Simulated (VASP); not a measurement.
Here is a VASP 6.6.1 calculation.

The input INCAR:

```
PREC     = Accurate       # precision mode
ENCUT    = 600            # plane-wave cutoff, eV
EDIFF    = 1E-6           # SCF threshold, eV
ISMEAR   = 0              # smearing method
SIGMA    = 0.2            # smearing width, eV
LREAL    = F              # projectors in reciprocal space
LASPH    = T              # aspherical terms in the spheres
NELM     = 120            # most SCF steps
ALGO     = Normal         # electronic algorithm
ISIF     = 2              # what is computed and relaxed
LWAVE    = F              # write WAVECAR
LCHARG   = F              # write CHGCAR
GGA      = PS             # functional
NBANDS   = 31             # bands
GGA_COMPAT= F
```

The input KPOINTS:

```
regular mesh
0
Gamma
  6 6 4
```

File POSCAR:

```
YLuN2
1.0
    3.4090366897      0.0000000000      0.0000000000
    0.0000000000      3.4090366897      0.0000000000
    0.0000000000      0.0000000000      4.8188382216
Y N Lu
1 2 1
Direct
    0.0000000000      0.0000000000      0.0000000000
    0.0000000000      0.0000000000      0.5000000000
    0.5000000000      0.5000000000      0.0000000000
    0.5000000000      0.5000000000      0.5000000000
```

Potentials or basis: VASP PAW PBE potentials, release 64 (Y_sv, N, Lu).

Launch:

```bash
$ cat potpaw_PBE.64/Y_sv/POTCAR potpaw_PBE.64/N/POTCAR potpaw_PBE.64/Lu/POTCAR > POTCAR
$ mpirun -np 1 vasp_std > vasp.out
```

**Question.** Estimate the pressure.

**Answer.** -3.8 GPa.

**Question.** Predict the band gap on the k mesh.

**Answer.** Zero (bands 23 and 24 overlap by 0.02 eV).

Caveat: the cell stands under tension; semilocal functionals underestimate gaps, and a narrow one can read as zero; the PAW data sets were made with another functional, which shifts forces and pressure a little; spin-orbit coupling is left out, which moves the levels of the heavy elements.

Timing: the PBEsol single point behind this (4 atoms in its input) took 2.3 min of wall time on one MPI rank of Intel Xeon (Emerald Rapids). The host was shared, so the time is rough.
